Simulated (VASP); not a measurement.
Ca3As:

```xyz
4
Lattice="-3.0680 3.0680 3.0680 3.0680 -3.0680 3.0680 3.0680 3.0680 -3.0680" Properties=species:S:1:pos:R:3 pbc="T T T"
Ca    3.0680    0.0000    0.0000
Ca    0.0000    3.0680    0.0000
Ca    0.0000    0.0000    3.0680
As    0.0000    0.0000    0.0000
```

The cell was generated, and may not be a known phase.

- Program: VASP 6.6.1
- Task: relaxation of cell and atoms
- Functional: PBE
- Potentials or basis: VASP PAW PBE potentials, release 64 (Ca_sv, As)
- Cutoff: 500 eV
- k mesh: 5 × 5 × 5
- Occupations: gaussian, width 0.2 eV
- Spin: no spin polarisation

At the start: pressure 4.1 GPa; volume 28.88 Å³/atom.

Q: How do energy, volume and symmetry change on relaxing?

A: Over 3 steps the energy falls by 66.9 meV/atom and the volume is 34.88 Å³/atom (+20.8 %); space group Im-3m (No. 229, to 0.1 Å) before and after.

Step by step:
```csv
step,energy change (eV),largest force (eV/Å),pressure (GPa),volume (Å³)
1,0.0000,0.0000,4.15,115.51
2,-0.2245,0.0000,1.51,128.47
3,-0.2675,0.0000,-0.18,139.54
```

Final structure:
```
Ca As
1.0
    -3.26747    3.26747    3.26747
     3.26747   -3.26747    3.26747
     3.26747    3.26747   -3.26747
Ca As
3 1
Cartesian
  3.2675 0.0000 0.0000
  0.0000 3.2675 0.0000
  0.0000 0.0000 3.2675
  0.0000 0.0000 0.0000
```

Caveat: the volume moved by over 15 % at a fixed basis, so the end points are rough.

The PBE cell relaxation behind this (4 atoms in its input) took 1.7 min of wall time on one MPI rank of Intel Xeon 8481C. Command: `mpirun -np 1 vasp_std > vasp.out`. The host was shared, so the time is rough.
